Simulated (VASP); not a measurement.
# DyO (Pm-3m) in VASP: notebook

DyO is run at these levels: LDA+U; tasks: single point.

All numbers are computed with VASP 6.6.1; they aren't measurements. Logs are shortened: lines on timing, memory, paths and dates and some standing lists are left out, and cuts for length are marked.

### 1 The cell of the first run

Symmetry: Pm-3m, No. 221, cubic system. Conventional cell: a = 2.771 Å, b = 2.771 Å, c = 2.771 Å, α = 90.00°, β = 90.00°, γ = 90.00°. Dy (site symmetry m-3m) has 8 O at 2.40 Å and 6 Dy at 2.77 Å within 3.2 Å. Within 3.2 Å of O (site symmetry m-3m) lie 8 Dy at 2.40 Å and 6 O at 2.77 Å.

### 2 Single point, LDA+U, collinear spin, ferromagnetic start

INCAR

```
SYSTEM = DyO
PREC     = Accurate       ! precision mode
ENCUT    = 600            ! plane-wave cutoff, eV
EDIFF    = 1E-6           ! SCF threshold, eV
ISMEAR   = 0              ! smearing method
SIGMA    = 0.05           ! smearing width, eV
LREAL    = .False.        ! projectors in reciprocal space
LASPH    = .True.         ! aspherical terms in the spheres
NELM     = 200            ! most SCF steps
ALGO     = Normal         ! electronic algorithm
ISIF     = 2              ! what is computed and relaxed
LWAVE    = .False.        ! write WAVECAR
LCHARG   = .False.        ! write CHGCAR
ISPIN    = 2              ! spin polarisation
MAGMOM   = 2.5 0          ! initial moments
LORBIT   = 11             ! projections on sites
NUPDOWN  = 2.5            ! fixed moment
LMAXMIX  = 6              ! l up to which the mixer works
LDAU     = .True.         ! DFT+U
LDAUTYPE = 2            
LDAUL    = 3 -1           ! shell
LDAUU    = 1 0            ! U, eV
LDAUJ    = 0 0          
LDAUPRINT= 1            
GGA      = CA             ! functional
NBANDS   = 24             ! bands
GGA_COMPAT= .False.
```

KPOINTS

```
regular mesh
0
Gamma
  7 7 7
  0 0 0
```

POSCAR

```
DyO
1.0
    2.7706558700      0.0000000000      0.0000000000
    0.0000000000      2.7706558700      0.0000000000
    0.0000000000      0.0000000000      2.7706558700
Dy O
1 1
Direct
    0.0000000000      0.0000000000      0.0000000000
    0.5000000000      0.5000000000      0.5000000000
```

Potentials or basis: VASP PAW PBE potentials, release 64 (Dy, O).

The run is started by

```
$ cat potpaw_PBE.64/Dy/POTCAR potpaw_PBE.64/O/POTCAR > POTCAR
$ mpirun -np 1 vasp_std > vasp.out
```

OUTCAR:

```text
SYSTEM = DyO
   PREC = Accurate
   ENCUT = 600
   EDIFF = 1E-6
   ISMEAR = 0
   LREAL = .False.
   LASPH = .True.
   NELM = 200
   ISIF = 2
   ISPIN = 2
   LORBIT = 11
   NUPDOWN = 2.5
   GGA = CA

 ion  position               nearest neighbor table
   1  0.000  0.000  0.000-   2 2.40   2 2.40   2 2.40   2 2.40   2 2.40   2 2.40   2 2.40   2 2.40

   2  0.500  0.500  0.500-   1 2.40   1 2.40   1 2.40   1 2.40   1 2.40   1 2.40   1 2.40   1 2.40

  LATTYP: Found a simple cubic cell.
 ALAT       =     2.7706558700

  Lattice vectors:

 A1 = (   2.7706558700,   0.0000000000,   0.0000000000)
 A2 = (   0.0000000000,   2.7706558700,   0.0000000000)
 A3 = (   0.0000000000,   0.0000000000,   2.7706558700)

Analysis of symmetry for initial positions (statically):
=====================================================================
 Subroutine PRICEL returns:
 Original cell was already a primitive cell.

 Routine SETGRP: Setting up the symmetry group for a
 simple cubic supercell.

 Subroutine GETGRP returns: Found 48 space group operations
 (whereof 48 operations were pure point group operations)
 out of a pool of 48 trial point group operations.

The static configuration has the point symmetry O_h .

Analysis of symmetry for dynamics (positions and initial velocities):
=====================================================================
 Subroutine PRICEL returns:
 Original cell was already a primitive cell.

 Routine SETGRP: Setting up the symmetry group for a
 simple cubic supercell.

 Subroutine GETGRP returns: Found 48 space group operations
 (whereof 48 operations were pure point group operations)
 out of a pool of 48 trial point group operations.

The dynamic configuration has the point symmetry O_h .

Analysis of structural, dynamic, and magnetic symmetry:
=====================================================================
 Subroutine PRICEL returns:
 Original cell was already a primitive cell.

 Routine SETGRP: Setting up the symmetry group for a
 simple cubic supercell.

 Subroutine GETGRP returns: Found 48 space group operations
 (whereof 48 operations were pure point group operations)
 out of a pool of 48 trial point group operations.

The overall configuration has the point symmetry O_h .

 Subroutine INISYM returns: Found 48 space group operations
 (whereof 48 operations are pure point group operations),
 and found     1 'primitive' translations

----------------------------------------------------------------------------------------

                                     Primitive cell

  volume of cell :      21.2690

  direct lattice vectors                    reciprocal lattice vectors
     2.770655870  0.000000000  0.000000000     0.360925372  0.000000000  0.000000000
     0.000000000  2.770655870  0.000000000     0.000000000  0.360925372  0.000000000
     0.000000000  0.000000000  2.770655870     0.000000000  0.000000000  0.360925372

  length of vectors
[... 126 lines left out ...]
  0.8233  0.0000 -0.1300  0.0000  0.0000  0.0000 -0.0000
  0.0000  1.0074 -0.0000  0.0000 -0.0000  0.0000  0.0000
 -0.1300 -0.0000  0.8904  0.0000  0.0000 -0.0000 -0.0000
  0.0000  0.0000  0.0000  0.7225  0.0000  0.0000 -0.0000
  0.0000 -0.0000  0.0000  0.0000  0.8904 -0.0000  0.1300
  0.0000  0.0000 -0.0000  0.0000 -0.0000  0.9911  0.0000
 -0.0000  0.0000 -0.0000 -0.0000  0.1300  0.0000  0.8233

spin component  2

  0.6593  0.0000  0.3594 -0.0000 -0.0000 -0.0000 -0.0000
  0.0000  0.0463  0.0000  0.0000 -0.0000 -0.0000  0.0000
  0.3594  0.0000  0.4737 -0.0000 -0.0000  0.0000 -0.0000
 -0.0000  0.0000 -0.0000  0.9378  0.0000 -0.0000  0.0000
 -0.0000 -0.0000 -0.0000  0.0000  0.4737 -0.0000 -0.3594
 -0.0000 -0.0000  0.0000 -0.0000 -0.0000  0.1953 -0.0000
 -0.0000  0.0000 -0.0000  0.0000 -0.3594 -0.0000  0.6593

 occupancies and eigenvectors

  o =  0.0463  v =  0.0000  0.0000  0.0000  0.0000  0.0000  0.0000  0.0000  0.0000 -1.0000 -0.0000 -0.0000 -0.0000 -0.0000 -0.0000      0.0000  0.0000  0.0000  0.0000  0.0000  0.0000  0.0000  0.0000  0.0000  0.0000  0.0000  0.0000  0.0000  0.0000
[... 8 lines left out ...]
  o =  0.9911  v =  0.6124  0.0000 -0.7906  0.0000  0.0000  0.0000 -0.0000  0.0000  0.0000  0.0000  0.0000  0.0000  0.0000  0.0000      0.0000  0.0000  0.0000  0.0000  0.0000  0.0000  0.0000  0.0000  0.0000  0.0000  0.0000  0.0000  0.0000  0.0000
  o =  0.9911  v =  0.0000  0.0000 -0.0000 -0.0000  0.7902  0.0286  0.6121  0.0000  0.0000  0.0000  0.0000  0.0000  0.0000  0.0000      0.0000  0.0000  0.0000  0.0000  0.0000  0.0000  0.0000  0.0000  0.0000  0.0000  0.0000  0.0000  0.0000  0.0000
  o =  1.0074  v =  0.0000 -1.0000 -0.0000 -0.0000  0.0000 -0.0000  0.0000  0.0000  0.0000  0.0000  0.0000  0.0000  0.0000  0.0000      0.0000  0.0000  0.0000  0.0000  0.0000  0.0000  0.0000  0.0000  0.0000  0.0000  0.0000  0.0000  0.0000  0.0000

 number of electron      26.0000004 magnetization       2.5000001

 Free energy of the ion-electron system (eV)
  ---------------------------------------------------
  ext. energy  EPLUGINS =         0.00000000
  ---------------------------------------------------
  free energy    TOTEN  =       -16.14496493 eV

  energy without entropy =      -16.13474443  energy(sigma->0) =      -16.13985468

 E-fermi :   7.9154     XC(G=0): -14.2760

 val. band max:        7.9015541173   @ k =   0.4286   0.4286   0.0000
 cond. band min:       6.0163900040   @ k =   0.4286   0.2857   0.1429
 fundamental gap:     -1.8851641133
 Fermi energy:         6.0065979371

 spin component 1

 k-point     1 :       0.0000    0.0000    0.0000
  band No.  band energies     occupation
      1     -39.0507      1.00000
      2     -13.9129      1.00000
      3     -13.9129      1.00000
      4     -13.9129      1.00000
      5     -13.1299      1.00000
      6       3.1086      1.00000
[... 529 lines left out ...]
     23      24.9151      0.00000
     24      33.4186      0.00000
 Fermi energy:         7.9153987820

 spin component 2

 k-point     1 :       0.0000    0.0000    0.0000
  band No.  band energies     occupation
      1     -38.0844      1.00000
      2     -13.1871      1.00000
      3     -13.1871      1.00000
      4     -13.1871      1.00000
      5     -13.1034      1.00000
      6       3.1988      1.00000
[... 529 lines left out ...]
     23      25.1783      0.00000
     24      34.0357      0.00000

------------------------ aborting loop because EDIFF is reached ----------------------------------------

  FORCE on cell =-STRESS in cart. coord.  units (eV):
  Direction    XX          YY          ZZ          XY          YZ          ZX
  --------------------------------------------------------------------------------------
  -------------------------------------------------------------------------------------
  Total        3.8094615      3.8094615      3.8094615     -0.0000000     -0.0000000      0.0000000
  in kB      286.9633313    286.9633313    286.9633313     -0.0000000     -0.0000000      0.0000000
  external PRESSURE =     286.9633313 kB  Pullay stress =       0.0000000 kB

 VOLUME and BASIS-vectors are now :
 -----------------------------------------------------------------------------
  energy-cutoff  :      600.00
  volume of cell :       21.27
      direct lattice vectors                 reciprocal lattice vectors
     2.770655870  0.000000000  0.000000000     0.360925372  0.000000000  0.000000000
     0.000000000  2.770655870  0.000000000     0.000000000  0.360925372  0.000000000
     0.000000000  0.000000000  2.770655870     0.000000000  0.000000000  0.360925372

 POSITION                                       TOTAL-FORCE (eV/Angst)
 -----------------------------------------------------------------------------------
      0.00000      0.00000      0.00000         0.000000      0.000000      0.000000
      1.38533      1.38533      1.38533         0.000000      0.000000      0.000000
 -----------------------------------------------------------------------------------
    total drift:                                0.000000      0.000000     -0.000000

  FREE ENERGIE OF THE ION-ELECTRON SYSTEM (eV)
  ---------------------------------------------------
  free  energy   TOTEN  =       -16.1449649258 eV

  energy  without entropy=      -16.1347444301  energy(sigma->0) =      -16.13985468

 total charge

# of ion       s       p       d       f       tot
--------------------------------------------------
    1        2.091   5.902   0.777   9.577  18.346
    2        1.540   3.499   0.000   0.000   5.040
--------------------------------------------------
tot          3.631   9.401   0.777   9.577  23.385

 magnetization (x)

# of ion       s       p       d       f       tot
--------------------------------------------------
    1       -0.004  -0.038  -0.152   2.702   2.508
    2        0.001   0.001   0.000   0.000   0.002
--------------------------------------------------
tot         -0.004  -0.037  -0.152   2.702   2.509
```

Wall time 34 s (1 thread of Intel Xeon 8481C, shared host); peak memory 0.16 GiB.

Results:

```
Free energy                                           : -16.1450 eV
Pressure                                              : 28.7 GPa
Net moment                                            : 2.50 μB per cell
Site moments                                          : Dy +2.51; O +0.00 μB
Valence electrons inside the program's atomic spheres : Dy 18.35; O 5.04
```

Eigenvalues of the final occupation matrices:
```csv
site,spin,trace,eigenvalues
site 1 f,1,6.15,0.72 0.72 0.72 0.99 0.99 0.99 1.01
site 1 f,2,3.45,0.05 0.20 0.20 0.20 0.94 0.94 0.94
```

Caveat: the magnetic or orbital state may not be the lowest; the cell stands under pressure; the PAW data sets were made with another functional, which shifts forces and pressure a little; spin-orbit coupling is left out, which moves the levels of the heavy elements; the total moment is fixed, so each spin has its own Fermi level and the state may be an excited one. The state reached can hang on the start; a lower one may exist.

### 3 Single point, LDA+U, collinear spin, ferromagnetic start

INCAR

```
SYSTEM = DyO
ALGO = Normal
EDIFF = 1E-6
ENCUT = 600
GGA = CA
GGA_COMPAT = .FALSE.
ISIF = 2
ISMEAR = 0
ISPIN = 2
LASPH = .TRUE.
LCHARG = .FALSE.
LDAU = .TRUE.
LDAUJ = 0 0
LDAUL = 3 -1
LDAUPRINT = 1
LDAUTYPE = 2
LDAUU = 1 0
LMAXMIX = 6
LORBIT = 11
LREAL = .FALSE.
LWAVE = .FALSE.
MAGMOM = 4.91 0.02
NBANDS = 24
NELM = 200
NUPDOWN = 4.5
PREC = Accurate
SIGMA = 0.05
```

KPOINTS

```
k-points
0
G
  7 7 7
  0 0 0
```

POSCAR is that of step 2.

Potentials or basis: VASP PAW PBE potentials, release 64 (Dy, O).

The run is started by

```
$ cat potpaw_PBE.64/Dy/POTCAR potpaw_PBE.64/O/POTCAR > POTCAR
$ mpirun -np 1 vasp_std > vasp.out
```

Run time: 25 s. Hardware: 1 thread of Intel Xeon (Emerald Rapids), shared host; peak memory 0.16 GiB.

The run converged. Its results:

```
Free energy                                           : -18.0784 eV
Pressure                                              : 29.7 GPa
Net moment                                            : 4.50 μB per cell
Site moments                                          : Dy +4.40; O +0.02 μB
Valence electrons inside the program's atomic spheres : Dy 18.32; O 5.04
```

Eigenvalues of the final occupation matrices:
```tsv
site	spin	trace	eigenvalues
site 1 f	1	6.96	0.99 0.99 0.99 1.00 1.00 1.00 1.01
site 1 f	2	2.50	0.03 0.03 0.03 0.05 0.79 0.79 0.79
```

Caveat: the magnetic or orbital state may not be the lowest; the cell stands under pressure; the PAW data sets were made with another functional, which shifts forces and pressure a little; spin-orbit coupling is left out, which moves the levels of the heavy elements; the total moment is fixed, so each spin has its own Fermi level and the state may be an excited one. The state reached can hang on the start; a lower one may exist.

### 4 Single point, LDA+U, collinear spin, ferromagnetic start

INCAR

```
SYSTEM = DyO
ALGO     = Normal         ! electronic algorithm
EDIFF    = 1E-6           ! SCF threshold, eV
ENCUT    = 600            ! plane-wave cutoff, eV
GGA      = CA             ! functional
GGA_COMPAT= .False.      
ISIF     = 2              ! what is computed and relaxed
ISMEAR   = 0              ! smearing method
ISPIN    = 2              ! spin polarisation
LASPH    = .True.         ! aspherical terms in the spheres
LCHARG   = .False.        ! write CHGCAR
LDAU     = .True.         ! DFT+U
LDAUJ    = 0 0          
LDAUL    = 3 -1           ! shell
LDAUPRINT= 1            
LDAUTYPE = 2            
LDAUU    = 1 0            ! U, eV
LMAXMIX  = 6              ! l up to which the mixer works
LORBIT   = 11             ! projections on sites
LREAL    = .False.        ! projectors in reciprocal space
LWAVE    = .False.        ! write WAVECAR
MAGMOM   = 4.99 0.03      ! initial moments
NBANDS   = 24             ! bands
NELM     = 200            ! most SCF steps
PREC     = Accurate       ! precision mode
SIGMA    = 0.05           ! smearing width, eV
```

KPOINTS

```
k-points
0
Gamma
  7 7 7
  0 0 0
```

POSCAR is that of step 3.

The run is started by

```
$ cat potpaw_PBE.64/Dy/POTCAR potpaw_PBE.64/O/POTCAR > POTCAR
$ mpirun -np 1 vasp_std > vasp.out
```

It took 19 s on 1 thread of Intel Xeon 8481C, shared host; peak memory 0.16 GiB.

The run converged. Its results:

- Free energy: -18.0786 eV
- Pressure: 29.7 GPa
- Net moment: 4.51 μB per cell
- Site moments: Dy +4.41; O +0.02 μB
- Valence electrons inside the program's atomic spheres: Dy 18.32; O 5.04

Levels at points of the mesh, in eV from the Fermi level:
Spin up:
| k point | band 13 | band 14 | band 15 | band 16 | band 17 | band 18 |
| --- | --- | --- | --- | --- | --- | --- |
| (0.00, 0.00, 0.00) | -2.51 | -2.51 | -2.50 | -2.50 | -2.50 | 3.15 |
Spin down:
```csv
k point,band 9,band 10,band 11,band 12,band 13,band 14
"(0.00, 0.00, 0.00)",-2.21,-2.21,0.23,0.23,0.23,0.41
```

Eigenvalues of the final occupation matrices:
| site | spin | trace | eigenvalues |
| --- | --- | --- | --- |
| site 1 f | 1 | 6.96 | 0.99 0.99 0.99 1.00 1.00 1.00 1.01 |
| site 1 f | 2 | 2.50 | 0.03 0.03 0.03 0.05 0.79 0.79 0.79 |

Caveat: the magnetic or orbital state may not be the lowest; the cell stands under pressure; the PAW data sets were made with another functional, which shifts forces and pressure a little; spin-orbit coupling is left out, which moves the levels of the heavy elements. The state reached can hang on the start; a lower one may exist.

### 5 Single point, LDA+U, collinear spin, zero start

INCAR

```
  ALGO = Normal
  EDIFF = 1E-6
  ENCUT = 600
  GGA = CA
  GGA_COMPAT = F
  ISIF = 2
  ISMEAR = 0
  ISPIN = 2
  LASPH = T
  LCHARG = F
  LDAU = T
  LDAUJ = 0 0
  LDAUL = 3 -1
  LDAUPRINT = 1
  LDAUTYPE = 2
  LDAUU = 1 0
  LMAXMIX = 6
  LORBIT = 11
  LREAL = F
  LWAVE = F
  MAGMOM = 0 0
  NBANDS = 24
  NELM = 200
  NUPDOWN = 0.0
  PREC = Accurate
  SIGMA = 0.05
```

KPOINTS

```
k-points
0
Gamma
  7 7 7
```

POSCAR is that of step 4.

The run is started by

```
$ cat potpaw_PBE.64/Dy/POTCAR potpaw_PBE.64/O/POTCAR > POTCAR
$ mpirun -np 1 vasp_std > vasp.out
```

Run time: 34 s. Hardware: 1 thread of Intel Xeon 8481C, shared host; peak memory 0.16 GiB.

It converged, with:

| Item | Value |
| --- | --- |
| Free energy | -15.2307 eV |
| Pressure | 27.7 GPa |
| Net moment | 0.00 μB per cell |
| Site moments | Dy +0.02; O -0.03 μB |
| Valence electrons inside the program's atomic spheres | Dy 18.34; O 5.04 |

Eigenvalues of the final occupation matrices:
| site | spin | trace | eigenvalues |
| --- | --- | --- | --- |
| site 1 f | 1 | 4.82 | 0.04 0.60 0.60 0.60 0.99 0.99 0.99 |
| site 1 f | 2 | 4.81 | 0.31 0.31 0.31 0.96 0.96 0.96 1.01 |

Caveat: the magnetic or orbital state may not be the lowest; the cell stands under pressure; the PAW data sets were made with another functional, which shifts forces and pressure a little; spin-orbit coupling is left out, which moves the levels of the heavy elements; the total moment is fixed, so each spin has its own Fermi level.

### 6 Single point, LDA+U, collinear spin, ferromagnetic start

INCAR

```
SYSTEM = DyO
  ALGO = Normal
  EDIFF = 1E-6
  ENCUT = 600
  GGA = CA
  GGA_COMPAT = .False.
  ISIF = 2
  ISMEAR = 0
  ISPIN = 2
  LASPH = .True.
  LCHARG = .False.
  LDAU = .True.
  LDAUJ = 0 0
  LDAUL = 3 -1
  LDAUPRINT = 1
  LDAUTYPE = 2
  LDAUU = 1 0
  LMAXMIX = 6
  LORBIT = 11
  LREAL = .False.
  LWAVE = .False.
  MAGMOM = 5.57 0.06
  NBANDS = 24
  NELM = 200
  NUPDOWN = 5.5
  PREC = Accurate
  SIGMA = 0.05
```

KPOINTS

```
k-points
0
Gamma
  7 7 7
  0 0 0
```

POSCAR is that of step 5.

Potentials or basis: VASP PAW PBE potentials, release 64 (Dy, O).

The run is started by

```
$ cat potpaw_PBE.64/Dy/POTCAR potpaw_PBE.64/O/POTCAR > POTCAR
$ mpirun -np 1 vasp_std > vasp.out
```

Wall time 24 s (1 thread of Intel Xeon 8481C, shared host); peak memory 0.16 GiB.

The run converged. Its results:

| Item | Value |
| --- | --- |
| Free energy | -17.5094 eV |
| Pressure | 33.1 GPa |
| Net moment | 5.50 μB per cell |
| Site moments | Dy +5.24; O +0.04 μB |
| Valence electrons inside the program's atomic spheres | Dy 18.25; O 5.03 |

Eigenvalues of the final occupation matrices:
| site | spin | trace | eigenvalues |
| --- | --- | --- | --- |
| site 1 f | 1 | 7.01 | 1.00 1.00 1.00 1.00 1.00 1.00 1.01 |
| site 1 f | 2 | 2.21 | 0.03 0.03 0.03 0.05 0.69 0.69 0.69 |

Caveat: the magnetic or orbital state may not be the lowest; the cell stands under pressure; the PAW data sets were made with another functional, which shifts forces and pressure a little; spin-orbit coupling is left out, which moves the levels of the heavy elements; the total moment is fixed, so each spin has its own Fermi level and the state may be an excited one.

### 7 Summary

| spin | fixed moment (μB) | pressure (GPa) | moment (μB) |
| --- | --- | --- | --- |
| collinear, ferromagnetic start | 2.5 | 28.7 | 2.50 |
| collinear, ferromagnetic start | 4.5 | 29.7 | 4.50 |
| collinear, ferromagnetic start | - | 29.7 | 4.51 |
| collinear, zero start | 0.0 | 27.7 | 0.00 |
| collinear, ferromagnetic start | 5.5 | 33.1 | 5.50 |

Alike in all rows: task single point; level LDA+U; potentials or basis VASP PAW PBE potentials, release 64 (Dy, O); Dy f U = 1.0 eV; cell as given; k mesh 7 × 7 × 7; cutoff (eV) 600; smearing gaussian 0.05 eV.

Caveats: the magnetic or orbital state may not be the lowest; the cell stands under pressure; the PAW data sets were made with another functional, which shifts forces and pressure a little; spin-orbit coupling is left out, which moves the levels of the heavy elements; the total moment is fixed, so each spin has its own Fermi level and the state may be an excited one (at least some runs); the total moment is fixed, so each spin has its own Fermi level (at least some runs).

Absolute energies hang on the potentials; compare differences alone.
